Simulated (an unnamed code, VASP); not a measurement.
**CrSeS: VASP beside the unnamed code**

```
CELL_PARAMETERS angstrom
3.12455 0.00000 0.00000
-1.56227 2.70594 0.00000
0.00000 0.00000 30.25767
ATOMIC_POSITIONS crystal
Cr 0.33333 0.66667 0.29941
S 0.66667 0.33333 0.34617
Se 0.66667 0.33333 0.24676
```

Alike in both runs: task single point; functional PBE0; k mesh 6 × 6 × 1; no spin polarisation.

|  | VASP | unnamed code |
| --- | --- | --- |
| version | VASP 6.6.1 | unnamed code |
| potentials or method | VASP PAW PBE potentials, release 64 (Cr_pv, S, Se) | plane waves, PAW |
| plane-wave cutoff (eV) | 400 | 420 |
| occupations | gaussian, width 0.01 eV | fixed |
| valence electrons in the cell | 24 | 36 |

The unnamed code gave:

```
gap on the k mesh at the Fermi level (eV) : 1.89
rms of the force components (eV/Å)        : 0.172
```

**Question.** Which values does VASP return?

**Answer.** gap on the k mesh at the Fermi level (eV): 1.90; rms of the force components (eV/Å): 0.183.

Atom by atom the forces differ by 0.016 eV/Å (rms over components). VASP's potentials hold 24 valence electrons a cell and the unnamed code's 36, so a difference there can come from the potentials and not from the codes. The unnamed code's warnings: stress exchange threshold loose, stress scf threshold loose.

Run times:

- unnamed code: 66 s of wall time on 4 threads of an Arm Neoverse V2, started by `dft run input.yaml --threads 4 --pin off --max-ram 5529MiB --backend cpu --events-out ev --progress --plain --runs-dir out`.

Each time is that of a single run on a host shared with other jobs, which can slow it. A time includes anything else that the run computed. The unnamed code was a development build.
